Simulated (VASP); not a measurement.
# MgZrH4 (P-6m2) in VASP: further runs

The runs below take MgZrH4 through single point, relaxation of cell and atoms, with PBE.

Everything below comes from runs of VASP 6.6.1. Logs are shortened: lines on timing, memory, paths and dates and some standing lists are left out, and cuts for length are marked.

**1. The cell of the first run**

Symmetry: P-6m2, No. 187, hexagonal system. The conventional cell has a = 4.631 Å, b = 4.631 Å, c = 2.963 Å, α = 90.00°, β = 90.00°, γ = 120.00°. Mg (site symmetry -6m2) has 9 H at 2.03 to 2.67 Å and 3 Zr at 2.67 Å within 2.7 Å. Within 3.5 Å of Zr (site symmetry -6m2) lie 3 Mg at 2.67 Å and 15 H at 2.67 to 2.75 Å and 2 Zr at 2.96 Å. Within 2.7 Å of H (site symmetry -6m2) lie 6 H at 1.97 Å and 3 Mg at 2.67 Å and 3 Zr at 2.67 Å. Within 2.6 Å of H (site symmetry mm2) lie 6 H at 1.97 to 2.39 Å and 2 Mg at 2.03 Å.

The cell was generated, and may not be a known phase.

**2. Single point, PBE**

Input file INCAR:

```
SYSTEM = MgZrH4
PREC = Accurate
ENCUT = 600
EDIFF = 1E-6
ISMEAR = 0
SIGMA = 0.15
LREAL = .False.
LASPH = .True.
NELM = 120
ALGO = Normal
ISIF = 2
LWAVE = .False.
LCHARG = .False.
GGA = PE
NBANDS = 18
GGA_COMPAT = .False.
```

Input file KPOINTS:

```
regular mesh
0
Gamma
  3 3 3
  0 0 0
```

Input file POSCAR:

```
MgZrH4
1.0
    4.6306789365     -0.0000000029      0.0000000000
   -2.3153394657      4.0102855972      0.0000000000
    0.0000000000      0.0000000000      2.9627591677
Mg Zr H
1 1 4
Direct
    0.3333333333      0.6666666667      0.0000000000
    0.6666666667      0.3333333333      0.0000000000
    0.0000000000      0.0000000000      0.0000000000
    0.1611928247      0.8388071753      0.5000000000
    0.1611928247      0.3223856494      0.5000000000
    0.6776143506      0.8388071753      0.5000000000
```

Potentials or basis: VASP PAW PBE potentials, release 64 (Mg, Zr_sv, H).

On the command line:

```
$ cat potpaw_PBE.64/Mg/POTCAR potpaw_PBE.64/Zr_sv/POTCAR potpaw_PBE.64/H/POTCAR > POTCAR
$ mpirun -np 1 vasp_std > vasp.out
```

OUTCAR:

```text
SYSTEM = MgZrH4
   PREC = Accurate
   ENCUT = 600
   EDIFF = 1E-6
   ISMEAR = 0
   LREAL = .False.
   LASPH = .True.
   NELM = 120
   ISIF = 2
   GGA = PE

 ion  position               nearest neighbor table
   1  0.333  0.667  0.000-   4 2.03   4 2.03   5 2.03   5 2.03   6 2.03   6 2.03   2 2.67   2 2.67
                             2 2.67
   2  0.667  0.333  0.000-   1 2.67   1 2.67   1 2.67
   3  0.000  0.000  0.000-
   4  0.161  0.839  0.500-   1 2.03   1 2.03
   5  0.161  0.322  0.500-   1 2.03   1 2.03
   6  0.678  0.839  0.500-   1 2.03   1 2.03

  LATTYP: Found a hexagonal cell.
 ALAT       =     4.6306789365
 C/A-ratio  =     0.6398109669

  Lattice vectors:

 A1 = (   4.6306789365,  -0.0000000029,   0.0000000000)
 A2 = (  -2.3153394657,   4.0102855972,   0.0000000000)
 A3 = (   0.0000000000,   0.0000000000,   2.9627591677)

Analysis of symmetry for initial positions (statically):
=====================================================================
 Subroutine PRICEL returns:
 Original cell was already a primitive cell.

 Routine SETGRP: Setting up the symmetry group for a
 hexagonal supercell.

 Subroutine GETGRP returns: Found 12 space group operations
 (whereof 12 operations were pure point group operations)
 out of a pool of 24 trial point group operations.

The static configuration has the point symmetry D_3h.

Analysis of symmetry for dynamics (positions and initial velocities):
=====================================================================
 Subroutine PRICEL returns:
 Original cell was already a primitive cell.

 Routine SETGRP: Setting up the symmetry group for a
 hexagonal supercell.

 Subroutine GETGRP returns: Found 12 space group operations
 (whereof 12 operations were pure point group operations)
 out of a pool of 24 trial point group operations.

The dynamic configuration has the point symmetry D_3h.

 Subroutine INISYM returns: Found 12 space group operations
 (whereof 12 operations are pure point group operations),
 and found     1 'primitive' translations

----------------------------------------------------------------------------------------

                                     Primitive cell

  volume of cell :      55.0195

  direct lattice vectors                    reciprocal lattice vectors
     4.630678936 -0.000000003  0.000000000     0.215951055  0.124679399  0.000000000
    -2.315339466  4.010285597  0.000000000     0.000000000  0.249358799  0.000000000
     0.000000000  0.000000000  2.962759168     0.000000000  0.000000000  0.337523215

  length of vectors
     4.630678936  4.630678936  2.962759168     0.249358799  0.249358799  0.337523215

  position of ions in fractional coordinates (direct lattice)
     0.333333333  0.666666667  0.000000000
     0.666666667  0.333333333  0.000000000
     0.000000000  0.000000000  0.000000000
     0.161192825  0.838807175  0.500000000
     0.161192825  0.322385649  0.500000000
     0.677614351  0.838807175  0.500000000

  ion indices of the primitive-cell ions
   primitive index   ion index
                 1           1
                 2           2
                 3           3
                 4           4
                 5           5
                 6           6

----------------------------------------------------------------------------------------

 KPOINTS: regular mesh

Automatic generation of k-mesh.
 Grid dimensions read from file:
 generate k-points for:    3    3    3

 Generating k-lattice:

  Cartesian coordinates                     Fractional coordinates (reciprocal lattice)
     0.071983685  0.041559800  0.000000000     0.333333333  0.000000000  0.000000000
     0.000000000  0.083119600  0.000000000     0.000000000  0.333333333  0.000000000
     0.000000000  0.000000000  0.112507738     0.000000000  0.000000000  0.333333333

  Length of vectors
     0.083119600  0.083119600  0.112507738

  Shift w.r.t. Gamma in fractional coordinates (k-lattice)
     0.000000000  0.000000000  0.000000000

 Subroutine IBZKPT returns following result:
 ===========================================

 Found      6 irreducible k-points:

 Following reciprocal coordinates:
            Coordinates               Weight
  0.000000  0.000000  0.000000      1.000000
  0.333333  0.000000  0.000000      6.000000
  0.333333  0.333333  0.000000      2.000000
  0.000000  0.000000  0.333333      2.000000
  0.333333  0.000000  0.333333     12.000000
  0.333333  0.333333  0.333333      4.000000
   k-points           NKPTS =      6   k-points in BZ     NKDIM =      6   number of bands    NBANDS=     18
   number of dos      NEDOS =    301   number of ions     NIONS =      6
   total plane-waves  NPLWV =  38400
   dimension x,y,z NGX =    40 NGY =   40 NGZ =   24
   dimension x,y,z NGXF=    80 NGYF=   80 NGZF=   48
   ions per type =               1   1   4
   NGX,Y,Z   is equivalent  to a cutoff of  14.36, 14.36, 13.47 a.u.
   NGXF,Y,Z  is equivalent  to a cutoff of  28.72, 28.72, 26.93 a.u.
 SYSTEM =  MgZrH4
   PREC   = accura    normal or accurate (medium, high low for compatibility)
   ISTART =      0    job   : 0-new  1-cont  2-samecut
   ICHARG =      2    charge: 1-file 2-atom 10-const
   ISPIN  =      1    spin polarized calculation?
   LNONCOLLINEAR =      F non collinear calculations
   LSORBIT =      F    spin-orbit coupling
   LASPH  =      T    aspherical Exc in radial PAW
   ENCUT  =  600.0 eV  44.10 Ry    6.64 a.u.   9.25  9.25  5.92*2*pi/ulx,y,z
   NELM   =    120;   NELMIN=  2; NELMDL= -5     # of ELM steps
   EDIFF  = 0.1E-05   stopping-criterion for ELM
   LREAL  =      F    real-space projection
   EDIFFG = 0.1E-04   stopping-criterion for IOM
   NSW    =      0    number of steps for IOM
   IBRION =     -1    ionic relax: 0-MD 1-quasi-New 2-CG
   NFREE  =      0    steps in history (QN), initial steepest desc. (CG)
   ISIF   =      2    stress and relaxation
   ISYM   =      2    0-nonsym 1-usesym 2-fastsym
   POTIM  = 0.5000    time-step for ionic-motion
   TEBEG  =    0.0;   TEEND  =   0.0 temperature during run
   PSTRESS=    0.0 pullay stress
   NELECT =      18.0000    total number of electrons
   NUPDOWN=      -1.0000    fix difference up-down
   EMIN   =  10.00;   EMAX   =-10.00  energy-range for DOS
   EFERMI =   0.00;   METHOD = LEGACY
   ISMEAR =     0;   SIGMA  =   0.15  broadening in eV -4-tet -1-fermi 0-gaus
   EFERMI_NEDOS =   21; number of points for ismear=-14 and -15
   IALGO  =     38    algorithm
   IMIX   =      4    mixing-type and parameters
     AMIX     =   0.40;   BMIX     =  1.00
     AMIX_MAG =   1.60;   BMIX_MAG =  1.00
  volume/ion in A,a.u.               =       9.17        61.88
  Fermi-wavevector in a.u.,A,eV,Ry     =   1.128046  2.131698 17.313254  1.272488
  Thomas-Fermi vector in A             =   2.264735
   LORBIT       =      0    0 simple, 1 ext, 2 COOP (PROOUT), +10 PAW based schemes
   GGA     = PE    functional components
   LHFCALC =     F    Hartree Fock is set to
   AEXX    =    0.0000 exact exchange contribution
   IVDW    =     0    specifies the selected vdW correction
   LEPSILON=     F    determine dielectric tensor
   LRPA    =     F    only Hartree local field effects (RPA)
 non-spin polarized calculation
 Gauss-broadening in eV      SIGMA  =   0.15
  energy-cutoff  :      600.00
  volume of cell :       55.02
 maximum number of plane-waves:      1848
 NGX is ok and might be reduce to    40
   NGX = 19   NGY = 19   NGZ = 11

 number of electron      18.0000002 magnetization

 Free energy of the ion-electron system (eV)
  ---------------------------------------------------
  ext. energy  EPLUGINS =         0.00000000
  ---------------------------------------------------
  free energy    TOTEN  =       -19.58715996 eV

  energy without entropy =      -19.56543180  energy(sigma->0) =      -19.57629588

 E-fermi :   5.4256     XC(G=0): -10.2751

 val. band max:        5.3813960149   @ k =   0.3333   0.0000   0.0000
 cond. band min:       5.6686075945   @ k =   0.3333   0.0000   0.3333
 fundamental gap:      0.2872115796
 Fermi energy:         5.4256428989

 k-point     1 :       0.0000    0.0000    0.0000
  band No.  band energies     occupation
      1     -44.0406      2.00000
      2     -22.1700      2.00000
      3     -22.1700      2.00000
      4     -21.4569      2.00000
      5      -4.1880      2.00000
      6       1.2779      2.00000
[... 10 lines left out ...]
     17      13.8627      0.00000
     18      14.4677      0.00000

 k-point     2 :       0.3333    0.0000    0.0000
  band No.  band energies     occupation
      1     -44.0400      2.00000
      2     -22.1884      2.00000
      3     -22.1737      2.00000
      4     -21.4564      2.00000
      5      -3.1798      2.00000
      6      -0.7077      2.00000
[... 10 lines left out ...]
     17      15.1556      0.00000
     18      15.9336      0.00000

 k-point     3 :       0.3333    0.3333    0.0000
  band No.  band energies     occupation
      1     -44.0397      2.00000
      2     -22.1879      2.00000
      3     -22.1853      2.00000
      4     -21.4561      2.00000
      5      -2.0078      2.00000
      6      -1.5944      2.00000
[... 10 lines left out ...]
     17      14.9983      0.00000
     18      17.2714      0.00000

 k-point     4 :       0.0000    0.0000    0.3333
  band No.  band energies     occupation
      1     -43.9575      2.00000
      2     -22.1989      2.00000
      3     -22.0835      2.00000
      4     -22.0835      2.00000
      5      -2.3999      2.00000
      6       2.4911      2.00000
[... 10 lines left out ...]
     17      12.3617      0.00000
     18      15.2215      0.00000

 k-point     5 :       0.3333    0.0000    0.3333
  band No.  band energies     occupation
      1     -43.9569      2.00000
      2     -22.1963      2.00000
      3     -22.0975      2.00000
      4     -22.0861      2.00000
      5      -1.6787      2.00000
      6       0.6122      2.00000
[... 10 lines left out ...]
     17      13.7268      0.00000
     18      14.9581      0.00000

 k-point     6 :       0.3333    0.3333    0.3333
  band No.  band energies     occupation
      1     -43.9566      2.00000
      2     -22.1949      2.00000
      3     -22.0970      2.00000
      4     -22.0949      2.00000
      5      -0.6635      2.00000
      6      -0.6255      2.00000
[... 10 lines left out ...]
     17      12.8732      0.00000
     18      15.0085      0.00000

------------------------ aborting loop because EDIFF is reached ----------------------------------------

  FORCE on cell =-STRESS in cart. coord.  units (eV):
  Direction    XX          YY          ZZ          XY          YZ          ZX
  --------------------------------------------------------------------------------------
  -------------------------------------------------------------------------------------
  Total        0.0658531      0.0658531     -0.0055531      0.0000000     -0.0000000      0.0000000
  in kB        1.9176557      1.9176557     -0.1617085      0.0000000     -0.0000000      0.0000000
  external PRESSURE =       1.2245343 kB  Pullay stress =       0.0000000 kB

 VOLUME and BASIS-vectors are now :
 -----------------------------------------------------------------------------
  energy-cutoff  :      600.00
  volume of cell :       55.02
      direct lattice vectors                 reciprocal lattice vectors
     4.630678936 -0.000000003  0.000000000     0.215951055  0.124679399  0.000000000
    -2.315339466  4.010285597  0.000000000     0.000000000  0.249358799  0.000000000
     0.000000000  0.000000000  2.962759168     0.000000000  0.000000000  0.337523215

 POSITION                                       TOTAL-FORCE (eV/Angst)
 -----------------------------------------------------------------------------------
      0.00000      2.67352      0.00000        -0.000000     -0.000000     -0.000000
      2.31534      1.33676      0.00000        -0.000000      0.000000     -0.000000
      0.00000      0.00000      0.00000        -0.000000      0.000000     -0.000000
     -1.19569      3.36386      1.48138         0.002448     -0.001414     -0.000000
      0.00000      1.29286      1.48138         0.000000      0.002827      0.000000
      1.19569      3.36386      1.48138        -0.002448     -0.001414     -0.000000
 -----------------------------------------------------------------------------------
    total drift:                               -0.000000      0.000000      0.000000

  FREE ENERGIE OF THE ION-ELECTRON SYSTEM (eV)
  ---------------------------------------------------
  free  energy   TOTEN  =       -19.5871599591 eV

  energy  without entropy=      -19.5654318004  energy(sigma->0) =      -19.57629588
```

It took 9 s on 1 thread of AMD EPYC 7R13 (Zen 3), shared host; peak memory 0.16 GiB.

Results:

```yaml
Free_energy: -19.5872 eV
Pressure: 0.1 GPa
Band_gap_on_the_k_mesh: zero (bands 9 and 10 overlap by 0.45 eV)
```

Forces on the atoms (eV/Å):
```
Mg   0.000  0.000  0.000
Zr   0.000  0.000  0.000
H    0.000  0.000  0.000
H    0.002 -0.001  0.000
H    0.000  0.003  0.000
H   -0.002 -0.001  0.000
```

Caveat: the k points lie up to 0.71 Å⁻¹ apart.

**3. Single point, PBE**

Input file INCAR:

```
SYSTEM = MgZrH4
PREC = Accurate ; ENCUT = 600
EDIFF = 1E-6 ; ISMEAR = 0
SIGMA = 0.15 ; LREAL = .FALSE.
LASPH = .TRUE. ; NELM = 120
ALGO = Normal ; ISIF = 2
LWAVE = .FALSE. ; LCHARG = .FALSE.
GGA = PE ; NBANDS = 18
GGA_COMPAT = .FALSE.
```

Input file KPOINTS:

```
regular mesh
0
G
  3 3 3
  0 0 0
```

Input file POSCAR:

```
MgZrH4
1.0
    4.6328427382      0.0000000000      0.0000000000
   -2.3164213691      4.0121595030      0.0000000000
    0.0000000000      0.0000000000      2.9652257452
Mg Zr H
1 1 4
Direct
    0.0000000000      0.0000000000      0.0000000000
    0.6666666667      0.3333333333      0.0000000000
    0.3333333333      0.6666666667      0.0000000000
    0.6555715433      0.8277857716      0.5000000000
    0.1722142284      0.8277857716      0.5000000000
    0.1722142284      0.3444284567      0.5000000000
```

Potentials or basis: VASP PAW PBE potentials, release 64 (Mg, Zr_sv, H).

On the command line:

```
$ cat potpaw_PBE.64/Mg/POTCAR potpaw_PBE.64/Zr_sv/POTCAR potpaw_PBE.64/H/POTCAR > POTCAR
$ mpirun -np 1 vasp_std > vasp.out
```

Wall time 8.8 s (1 thread of AMD EPYC 7R13 (Zen 3), shared host); peak memory 0.16 GiB.

The run converged. Its results:

* Free energy: -19.5872 eV
* Pressure: 0.0 GPa
* Largest force: 0.008 eV/Å
* Band gap on the k mesh: zero (bands 9 and 10 overlap by 0.44 eV)

Forces on the atoms (eV/Å):
```
Mg   0.000  0.000  0.000
Zr   0.000  0.000  0.000
H    0.000  0.000  0.000
H    0.007  0.004  0.000
H   -0.007  0.004  0.000
H    0.000 -0.008  0.000
```

Stress tensor (GPa, compression positive):
```
 0.08  0.00  0.00
 0.00  0.08  0.00
 0.00  0.00 -0.21
```

Levels at points of the mesh, in eV from the Fermi level:
| k point | band 7 | band 8 | band 9 | band 10 | band 11 | band 12 |
| --- | --- | --- | --- | --- | --- | --- |
| (0.00, 0.00, 0.00) | -4.14 | -2.13 | -0.63 | 2.91 | 2.91 | 3.13 |

Caveat: the k points lie up to 0.71 Å⁻¹ apart.

**4. Relaxation of cell and atoms, PBE**

This run uses another cell than the first one, of 11.06 Å³/atom.

Input file INCAR:

```
SYSTEM = MgZrH4
  PREC = Accurate
  ENCUT = 600
  EDIFF = 1E-7
  ISMEAR = 0
  SIGMA = 0.15
  LREAL = .False.
  LASPH = .True.
  NELM = 120
  ALGO = Normal
  ISIF = 3
  LWAVE = .False.
  LCHARG = .False.
  GGA = PE
  IBRION = 2
  NSW = 36
  EDIFFG = -0.08
  GGA_COMPAT = .False.
  NELMIN = 4
```

Input file KPOINTS:

```
Automatic mesh
0
Gamma
  3 3 3
  0 0 0
```

Input file POSCAR:

```
MgZrH4
1.0
    4.6489265800      0.0000000000      0.0000000000
   -2.3244632900      4.0260885200      0.0000000000
    0.0000000000      0.0000000000      3.5446392600
Mg Zr H
1 1 4
Direct
    0.0000000000      0.0000000000      0.0000000000
    0.6666666700      0.3333333300      0.0000000000
    0.3333333300      0.6666666700      0.0000000000
    0.6623906300      0.8311953100      0.5000000000
    0.1688046900      0.8311953100      0.5000000000
    0.1688046900      0.3376093700      0.5000000000
```

On the command line:

```
$ cat potpaw_PBE.64/Mg/POTCAR potpaw_PBE.64/Zr_sv/POTCAR potpaw_PBE.64/H/POTCAR > POTCAR
$ mpirun -np 1 vasp_std > vasp.out
```

Wall time 97 s (1 thread of Intel Xeon (Emerald Rapids), shared host); peak memory 0.21 GiB.

The run converged. Its results:

- Free energy: -19.5862 eV
- Relaxed volume: 9.25 Å³/atom
- Relaxed cell: a = 4.647 Å, b = 4.647 Å, c = 2.968 Å, α = 90.00°, β = 90.00°, γ = 120.00°
- Space group after relaxing (to 0.1 Å): P-6m2 (No. 187)
- Energy gained by relaxing: 152.0 meV/atom
- Ionic steps: 9
- Pressure after relaxing: -0.2 GPa
- Largest force after relaxing: 0.074 eV/Å
- Band gap on the k mesh: zero (bands 9 and 10 overlap by 0.42 eV)

Forces on the atoms (eV/Å):
```
Mg   0.000  0.000  0.000
Zr   0.000  0.000  0.000
H    0.000  0.000  0.000
H   -0.064 -0.037  0.000
H    0.064 -0.037  0.000
H    0.000  0.074  0.000
```

Stress tensor (GPa, compression positive):
```
-0.35  0.00  0.00
 0.00 -0.35  0.00
 0.00  0.00  0.04
```

The path:
| step | energy change (eV) | largest force (eV/Å) | pressure (GPa) | volume (Å³) |
| --- | --- | --- | --- | --- |
| 1 | 0.0000 | 0.2202 | -8.42 | 66.34 |
| 2 | -0.5747 | 0.0881 | -5.60 | 60.83 |
| 3 | -0.8428 | 0.0850 | -1.49 | 56.66 |
| 4 | -0.5277 | 0.6133 | 13.73 | 48.56 |
| 5 | -0.8874 | 0.1928 | 1.39 | 54.56 |
| 6 | -0.8876 | 0.2057 | 1.74 | 54.33 |
| 7 | -0.9057 | 0.1496 | 0.63 | 55.03 |
| 8 | -0.9092 | 0.1126 | -0.08 | 55.50 |
| 9 | -0.9121 | 0.0742 | -0.22 | 55.51 |

Final structure:
```cif
data_structure
_symmetry_space_group_name_H-M 'P 1'
_symmetry_Int_Tables_number 1
_cell_length_a 4.6471
_cell_length_b 4.6471
_cell_length_c 2.9678
_cell_angle_alpha 90.000
_cell_angle_beta 90.000
_cell_angle_gamma 120.000
_cell_volume 55.51
loop_
_atom_site_label
_atom_site_type_symbol
_atom_site_fract_x
_atom_site_fract_y
_atom_site_fract_z
_atom_site_occupancy
Mg1 Mg 0.00000 0.00000 0.00000 1
Zr1 Zr 0.66667 0.33333 0.00000 1
H1 H 0.33333 0.66667 0.00000 1
H2 H 0.66113 0.83057 0.50000 1
H3 H 0.16943 0.83057 0.50000 1
H4 H 0.16943 0.33887 0.50000 1
```

Levels at points of the mesh, in eV from the Fermi level:
```
           k point  band 7  band 8  band 9  band 10  band 11  band 12
(0.00, 0.00, 0.00)   -4.12   -2.11   -0.66     2.93     2.93     3.44
```

Caveat: the k points lie up to 0.71 Å⁻¹ apart in the final cell; the volume moved by over 15 % at a fixed basis, so the end points are rough; the relaxation stopped at a loose force limit of 0.08 eV/Å, so its end isn't a converged minimum.

**5. The runs side by side**

```csv
task,cell,gap on the mesh (eV),pressure (GPa),largest force (eV/Å)
single point,"a = 4.631, b = 4.631, c = 2.963 Å, angles 90.0, 90.0, 120.0°, 6 atoms, atomic positions A",none,0.1,-
single point,"a = 4.633, b = 4.633, c = 2.965 Å, angles 90.0, 90.0, 120.0°, 6 atoms, atomic positions A",none,0.0,0.01
relaxation of cell and atoms,"relaxed from a = 4.649, b = 4.649, c = 3.545 Å, angles 90.0, 90.0, 120.0°, 6 atoms, atomic positions B",none,-0.2,0.07
```

Alike in all rows: level PBE; potentials or basis VASP PAW PBE potentials, release 64 (Mg, Zr_sv, H); no spin polarisation; k mesh 3 × 3 × 3; cutoff (eV) 600; smearing gaussian 0.15 eV.

Caveats: all runs use coarse meshes; the volume moved by over 15 % at a fixed basis, so the end points are rough (at least some runs); the relaxation stopped at a loose force limit of 0.08 eV/Å, so its end isn't a converged minimum (at least some runs).

Total energies depend on the potentials used, so only differences within one code and one set of settings carry meaning.

The gap in the log of VASP goes by the Fermi energy; the results here count the filled bands.